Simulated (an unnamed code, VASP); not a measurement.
# One calculation of SnH3, two programs

INCAR

```
SYSTEM = SnH3
ALGO = Normal
EDIFF = 1E-7
EDIFFG = -0.01
ENCUT = 600
GGA = PE
IBRION = 2
ISIF = 3
ISMEAR = -1
IVDW = 12
LASPH = .True.
LCHARG = .False.
LREAL = .False.
LWAVE = .False.
NELM = 60
NSW = 60
PREC = Accurate
SIGMA = 0.0351
```

Contents of KPOINTS:

```
k-points
0
Gamma
  5 5 5
  0 0 0
```

File POSCAR:

```
SnH3
1.0
    2.4872410000      4.3080200000      0.0000000000
   -2.4872410000      4.3080200000      0.0000000000
    0.0000000000     -2.8720130000      4.3989950000
Sn H
2 6
Direct
    0.0000000000      0.0000000000      0.0000000000
    0.5000000000      0.5000000000      0.5000000000
    0.8780000000      0.6220000000      0.7500000000
    0.2500000000      0.8780000000      0.7500000000
    0.6220000000      0.2500000000      0.7500000000
    0.1220000000      0.3780000000      0.2500000000
    0.7500000000      0.1220000000      0.2500000000
    0.3780000000      0.7500000000      0.2500000000
```

Input for the unnamed code:

```yaml
crystal:
  lattice:
    - [2.487241, 4.30802, 0.0]
    - [-2.487241, 4.30802, 0.0]
    - [0.0, -2.872013, 4.398995]
  atoms:
    - { symbol: Sn, position: [0.0, 0.0, 0.0] }
    - { symbol: Sn, position: [0.5, 0.5, 0.5] }
    - { symbol: H, position: [0.878, 0.622, 0.75] }
    - { symbol: H, position: [0.25, 0.878, 0.75] }
    - { symbol: H, position: [0.622, 0.25, 0.75] }
    - { symbol: H, position: [0.122, 0.378, 0.25] }
    - { symbol: H, position: [0.75, 0.122, 0.25] }
    - { symbol: H, position: [0.378, 0.75, 0.25] }
  symmetry: { tolerance: 0.0003 }
kpoints:
  mp_grid: { grid: [5, 5, 5], shift: [0, 0, 0] }
magnetization:
  spin_polarized: false
scf:
  occupations: { method: fermi_dirac, width: 0.0351 }
hamiltonian:
  pseudopotentials: { kind: paw }
  xc: pbe
  dispersion: d3bj
basis:
  ecutwfc: 420
output:
  forces: true
  stress: true
  eigenvalues: true
relax:
  max_steps: 40
  cell: {}
```

Alike in both runs: task relaxation of cell and atoms; functional PBE; dispersion D3(BJ); k mesh 5 × 5 × 5; occupations fermi-dirac, width 0.0351 eV; no spin polarisation.

|  | VASP | unnamed code |
| --- | --- | --- |
| version | VASP 6.6.1 | unnamed code |
| potentials or method | VASP PAW PBE potentials, release 64 (Sn_d, H), cutoff 600 eV | PAW plane waves |
| valence electrons in the cell | 34 | 34 |

```tsv
	VASP	unnamed code	unnamed code less VASP
gap on the k mesh at the Fermi level, each at its own relaxed structure (eV)	none	none	-
relaxed volume (Å³/atom)	15.17	15.21	+0.043
relaxed cell length with the largest relative difference (Å)	5.557	5.564	+0.0069
```

A gap of «none» marks a metal or a gap that the smearing closes. The unnamed code's warnings: structure snapped to symmetry.

Noted on VASP's run: the volume moved by over 15 %.
